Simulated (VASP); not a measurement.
# SnO (P1) in VASP: notebook, part 2 of 2

VASP 6.6.1.

## Step 3: Single point, PBEsol

The input, INCAR:

```
SYSTEM = SnO
  PREC = Accurate
  ENCUT = 600
  EDIFF = 1E-6
  ISMEAR = 0
  SIGMA = 0.01
  LREAL = .FALSE.
  LASPH = .TRUE.
  NELM = 120
  ALGO = Normal
  ISIF = 2
  LWAVE = .FALSE.
  LCHARG = .FALSE.
  GGA = PS
  NBANDS = 28
  GGA_COMPAT = .FALSE.
```

The input, KPOINTS:

```
Automatic mesh
0
G
  4 2 3
  0 0 0
```

The input, POSCAR:

```
SnO
1.0
    3.3550000000      0.0000000000      0.0000000000
    0.0000000000      5.6741000000      0.0000000000
    0.0000000000      0.0000000000      4.2219700000
Sn O
2 2
Direct
    0.9891500000      0.2072700000      0.5201300000
    0.4867500000      0.7625300000      0.9867342813
    0.0067200000      0.8917900000      0.7603100000
    0.4834700000      0.1168400000      0.2551800000
```

Potentials or basis: VASP PAW PBE potentials, release 64 (Sn_d, O).

The run is started by

```sh
$ cat potpaw_PBE.64/Sn_d/POTCAR potpaw_PBE.64/O/POTCAR > POTCAR
$ mpirun -np 1 vasp_std > vasp.out
```

OUTCAR:

```text
SYSTEM = SnO
   PREC = Accurate
   ENCUT = 600
   EDIFF = 1E-6
   ISMEAR = 0
   LREAL = .FALSE.
   LASPH = .TRUE.
   NELM = 120
   ISIF = 2
   GGA = PS

 ion  position               nearest neighbor table
   1  0.989  0.207  0.520-   3 2.06   4 2.07   4 2.10   2 3.61   2 3.62
   2  0.487  0.763  0.987-   3 2.01   3 2.12   4 2.31   1 3.61   1 3.62
   3  0.007  0.892  0.760-   2 2.01   1 2.06   2 2.12
   4  0.483  0.117  0.255-   1 2.07   1 2.10   2 2.31

  LATTYP: Found a simple orthorhombic cell.
 ALAT       =     3.3550000000
 B/A-ratio  =     1.2584113264
 C/A-ratio  =     1.6912369598

  Lattice vectors:

 A1 = (  -3.3550000000,   0.0000000000,   0.0000000000)
 A2 = (   0.0000000000,   0.0000000000,   4.2219700000)
 A3 = (   0.0000000000,   5.6741000000,   0.0000000000)

Analysis of symmetry for initial positions (statically):
=====================================================================
 Subroutine PRICEL returns:
 Original cell was already a primitive cell.

 Routine SETGRP: Setting up the symmetry group for a
 simple orthorhombic supercell.

 Subroutine GETGRP returns: Found  1 space group operations
 (whereof  1 operations were pure point group operations)
 out of a pool of  8 trial point group operations.

The static configuration has the point symmetry C_1 .

Analysis of symmetry for dynamics (positions and initial velocities):
=====================================================================
 Subroutine PRICEL returns:
 Original cell was already a primitive cell.

 Routine SETGRP: Setting up the symmetry group for a
 simple orthorhombic supercell.

 Subroutine GETGRP returns: Found  1 space group operations
 (whereof  1 operations were pure point group operations)
 out of a pool of  8 trial point group operations.

The dynamic configuration has the point symmetry C_1 .

 Subroutine INISYM returns: Found  1 space group operations
 (whereof  1 operations are pure point group operations),
 and found     1 'primitive' translations

----------------------------------------------------------------------------------------

                                     Primitive cell

  volume of cell :      80.3720

  direct lattice vectors                    reciprocal lattice vectors
     3.355000000  0.000000000  0.000000000     0.298062593  0.000000000  0.000000000
     0.000000000  5.674100000  0.000000000     0.000000000  0.176239404  0.000000000
     0.000000000  0.000000000  4.221970000     0.000000000  0.000000000  0.236856254

  length of vectors
     3.355000000  5.674100000  4.221970000     0.298062593  0.176239404  0.236856254

  position of ions in fractional coordinates (direct lattice)
     0.989150000  0.207270000  0.520130000
     0.486750000  0.762530000  0.986734281
     0.006720000  0.891790000  0.760310000
     0.483470000  0.116840000  0.255180000

  ion indices of the primitive-cell ions
   primitive index   ion index
                 1           1
                 2           2
                 3           3
                 4           4

----------------------------------------------------------------------------------------
[... 28 lines left out ...]
  0.250000  0.000000  0.000000      2.000000
  0.500000  0.000000  0.000000      1.000000
  0.000000  0.500000  0.000000      1.000000
  0.250000  0.500000  0.000000      2.000000
  0.500000  0.500000  0.000000      1.000000
  0.000000  0.000000  0.333333      2.000000
  0.250000  0.000000  0.333333      2.000000
  0.250000  0.000000 -0.333333      2.000000
  0.500000  0.000000  0.333333      2.000000
  0.000000  0.500000  0.333333      2.000000
  0.250000  0.500000  0.333333      2.000000
  0.250000  0.500000 -0.333333      2.000000
  0.500000  0.500000  0.333333      2.000000
   k-points           NKPTS =     14   k-points in BZ     NKDIM =     14   number of bands    NBANDS=     28
   number of dos      NEDOS =    301   number of ions     NIONS =      4
   total plane-waves  NPLWV =  48384
   dimension x,y,z NGX =    28 NGY =   48 NGZ =   36
   dimension x,y,z NGXF=    56 NGYF=   96 NGZF=   72
   ions per type =               2   2
   NGX,Y,Z   is equivalent  to a cutoff of  13.87, 14.06, 14.18 a.u.
   NGXF,Y,Z  is equivalent  to a cutoff of  27.75, 28.13, 28.35 a.u.
 SYSTEM =  SnO
   PREC   = accura    normal or accurate (medium, high low for compatibility)
   ISTART =      0    job   : 0-new  1-cont  2-samecut
   ICHARG =      2    charge: 1-file 2-atom 10-const
   ISPIN  =      1    spin polarized calculation?
   LNONCOLLINEAR =      F non collinear calculations
   LSORBIT =      F    spin-orbit coupling
   LASPH  =      T    aspherical Exc in radial PAW
   ENCUT  =  600.0 eV  44.10 Ry    6.64 a.u.   6.70 11.33  8.43*2*pi/ulx,y,z
   NELM   =    120;   NELMIN=  2; NELMDL= -5     # of ELM steps
   EDIFF  = 0.1E-05   stopping-criterion for ELM
   LREAL  =      F    real-space projection
   EDIFFG = 0.1E-04   stopping-criterion for IOM
   NSW    =      0    number of steps for IOM
   IBRION =     -1    ionic relax: 0-MD 1-quasi-New 2-CG
   NFREE  =      0    steps in history (QN), initial steepest desc. (CG)
   ISIF   =      2    stress and relaxation
   ISYM   =      2    0-nonsym 1-usesym 2-fastsym
   POTIM  = 0.5000    time-step for ionic-motion
   TEBEG  =    0.0;   TEEND  =   0.0 temperature during run
   PSTRESS=    0.0 pullay stress
   NELECT =      40.0000    total number of electrons
   NUPDOWN=      -1.0000    fix difference up-down
   EMIN   =  10.00;   EMAX   =-10.00  energy-range for DOS
   EFERMI =   0.00;   METHOD = LEGACY
   ISMEAR =     0;   SIGMA  =   0.01  broadening in eV -4-tet -1-fermi 0-gaus
   EFERMI_NEDOS =   21; number of points for ismear=-14 and -15
   IALGO  =     38    algorithm
   IMIX   =      4    mixing-type and parameters
     AMIX     =   0.40;   BMIX     =  1.00
     AMIX_MAG =   1.60;   BMIX_MAG =  1.00
  volume/ion in A,a.u.               =      20.09       135.59
  Fermi-wavevector in a.u.,A,eV,Ry     =   1.297358  2.451652 22.900491  1.683139
  Thomas-Fermi vector in A             =   2.428756
   LORBIT       =      0    0 simple, 1 ext, 2 COOP (PROOUT), +10 PAW based schemes
   GGA     = PS    functional components
   LHFCALC =     F    Hartree Fock is set to
   AEXX    =    0.0000 exact exchange contribution
   IVDW    =     0    specifies the selected vdW correction
   LEPSILON=     F    determine dielectric tensor
   LRPA    =     F    only Hartree local field effects (RPA)
 non-spin polarized calculation
 Gauss-broadening in eV      SIGMA  =   0.01
  energy-cutoff  :      600.00
  volume of cell :       80.37
 maximum number of plane-waves:      2719
 NGX is ok and might be reduce to    28

 number of electron      39.9999997 magnetization

 Free energy of the ion-electron system (eV)
  ---------------------------------------------------
  ext. energy  EPLUGINS =         0.00000000
  ---------------------------------------------------
  free energy    TOTEN  =       -23.51030127 eV

  energy without entropy =      -23.51030127  energy(sigma->0) =      -23.51030127

 E-fermi :   5.0178     XC(G=0):  -9.7102

 val. band max:        4.9469825363   @ k =   0.0000   0.0000   0.0000
 cond. band min:       6.3990120114   @ k =   0.0000   0.5000   0.3333
 fundamental gap:      1.4520294751
 Fermi energy:         5.0177589860

 k-point     1 :       0.0000    0.0000    0.0000
  band No.  band energies     occupation
      1     -16.7001      2.00000
      2     -16.1536      2.00000
      3     -16.1201      2.00000
      4     -16.0354      2.00000
      5     -15.9978      2.00000
      6     -15.9899      2.00000
[... 423 lines left out ...]
     27      14.4985      0.00000
     28      14.6821      0.00000

------------------------ aborting loop because EDIFF is reached ----------------------------------------

  FORCE on cell =-STRESS in cart. coord.  units (eV):
  Direction    XX          YY          ZZ          XY          YZ          ZX
  --------------------------------------------------------------------------------------
  -------------------------------------------------------------------------------------
  Total        2.2090220      1.1825288      1.4041975     -0.3950553     -1.8596372      0.4533099
  in kB       44.0358080     23.5731510     27.9920130     -7.8752405    -37.0709866      9.0365179
  external PRESSURE =      31.8669907 kB  Pullay stress =       0.0000000 kB

 VOLUME and BASIS-vectors are now :
 -----------------------------------------------------------------------------
  energy-cutoff  :      600.00
  volume of cell :       80.37
      direct lattice vectors                 reciprocal lattice vectors
     3.355000000  0.000000000  0.000000000     0.298062593  0.000000000  0.000000000
     0.000000000  5.674100000  0.000000000     0.000000000  0.176239404  0.000000000
     0.000000000  0.000000000  4.221970000     0.000000000  0.000000000  0.236856254

 POSITION                                       TOTAL-FORCE (eV/Angst)
 -----------------------------------------------------------------------------------
      3.31860      1.17607      2.19597        -0.144637      1.885315      0.239568
      1.63305      4.32667      4.16596         0.663572     -0.546879      1.462792
      0.02255      5.06011      3.21001        -0.800458      0.082400     -0.809736
      1.62204      0.66296      1.07736         0.281523     -1.420836     -0.892624
 -----------------------------------------------------------------------------------
    total drift:                               -0.000436     -0.000448     -0.000220

  FREE ENERGIE OF THE ION-ELECTRON SYSTEM (eV)
  ---------------------------------------------------
  free  energy   TOTEN  =       -23.5103012672 eV

  energy  without entropy=      -23.5103012672  energy(sigma->0) =      -23.51030127
```

stdout:

```text
POSCAR found type information on POSCAR SnO
 POSCAR found :  2 types and       4 ions
 scaLAPACK will be used
 -----------------------------------------------------------------------------
|                                                                             |
|                                                                             |
|     You enforced a specific xc type in the INCAR file but a different       |
|     I HOPE YOU KNOW WHAT YOU ARE DOING!                                     |
|                                                                             |
 -----------------------------------------------------------------------------

 LDA part: xc-table for (Slater+PW92), standard interpolation
 POSCAR, INCAR and KPOINTS ok, starting setup
 FFT: planning ... GRIDC
 FFT: planning ... GRID_SOFT
 FFT: planning ... GRID
 WAVECAR not read
 entering main loop
```

It took 42 s on 1 thread of Intel Xeon 8481C, shared host; peak memory 0.22 GiB.

Results:

| Quantity | Value |
| --- | --- |
| Free energy | -23.5103 eV |
| Pressure | 3.2 GPa |
| Largest force | 1.906 eV/Å |
| Band gap on the k mesh | 1.45 eV (least direct gap 2.29 eV) |

Forces on the atoms (eV/Å):
```
Sn  -0.145  1.885  0.240
Sn   0.664 -0.547  1.463
O   -0.800  0.082 -0.810
O    0.282 -1.421 -0.893
```

Caveat: the k points lie up to 0.55 Å⁻¹ apart; the PAW data sets were made with another functional, which shifts forces and pressure a little; spin-orbit coupling is left out, which moves the levels of the heavy elements. A k mesh can miss the band edges.

## Step 4: Single point, PBEsol

The input, INCAR:

```
PREC = Accurate
ENCUT = 600
EDIFF = 1E-6
ISMEAR = 0
SIGMA = 0.01
LREAL = F
LASPH = T
NELM = 120
ALGO = Normal
ISIF = 2
LWAVE = F
LCHARG = F
GGA = PS
NBANDS = 28
GGA_COMPAT = F
```

The input, KPOINTS:

```
regular mesh
0
Gamma
  4 2 3
```

Edit POSCAR of step 3 so:

```diff
@@ -9,3 +9,3 @@
     0.9891500000      0.2072700000      0.5201300000
-    0.4867500000      0.7625300000      0.9867342813
+    0.4867500000      0.7625300000      0.9855500000
     0.0067200000      0.8917900000      0.7603100000
```

The run is started by

```sh
$ cat potpaw_PBE.64/Sn_d/POTCAR potpaw_PBE.64/O/POTCAR > POTCAR
$ mpirun -np 1 vasp_std > vasp.out
```

Run time: 41 s. Hardware: 1 thread of Intel Xeon 8481C, shared host; peak memory 0.22 GiB.

It converged, with:

```
Free energy            : -23.5029 eV
Pressure               : 3.3 GPa
Largest force          : 1.911 eV/Å
Band gap on the k mesh : 1.45 eV (least direct gap 2.29 eV)
```

Forces on the atoms (eV/Å):
```
Sn  -0.145  1.891  0.230
Sn   0.675 -0.575  1.501
O   -0.812  0.106 -0.837
O    0.282 -1.423 -0.894
```

Stress tensor (GPa, compression positive):
```
 4.54 -0.81  0.92
-0.81  2.41 -3.79
 0.92 -3.79  2.83
```

Levels at points of the mesh, in eV from the valence-band top:
```
           k point  band 16  band 17  band 18  band 19  band 20  band 21  band 22  band 23  band 24  band 25
(0.00, 0.00, 0.00)    -4.63    -3.99    -3.40    -2.57     0.00     2.29     2.76     5.50     5.66     7.91
(0.50, 0.00, 0.00)    -4.60    -3.44    -2.84    -1.54    -0.92     2.66     2.81     4.62     5.66     6.55
(0.00, 0.50, 0.00)    -4.55    -4.21    -3.42    -2.05    -1.44     2.90     3.84     4.25     4.89     7.14
(0.50, 0.50, 0.00)    -4.57    -3.48    -2.92    -1.22    -0.61     1.87     1.97     5.80     6.73     7.12
```

Caveat: the k points lie up to 0.55 Å⁻¹ apart; the PAW data sets were made with another functional, which shifts forces and pressure a little; spin-orbit coupling is left out, which moves the levels of the heavy elements. A k mesh can miss the band edges.

## Step 5: Overview

| cell | gap on the mesh (eV) | pressure (GPa) | largest force (eV/Å) |
| --- | --- | --- | --- |
| as given, atomic positions A | 1.43 | 3.6 | 1.93 |
| as given, atomic positions B | 1.45 | 3.2 | 1.91 |
| as given, atomic positions C | 1.45 | 3.3 | 1.91 |

Alike in all rows: task single point; level PBEsol; potentials or basis VASP PAW PBE potentials, release 64 (Sn_d, O); no spin polarisation; k mesh 4 × 2 × 3; cutoff (eV) 600; smearing gaussian 0.01 eV.

Caveats: all runs use coarse meshes; the PAW data sets were made with another functional, which shifts forces and pressure a little; spin-orbit coupling is left out, which moves the levels of the heavy elements.

Absolute energies hang on the potentials; compare differences alone.
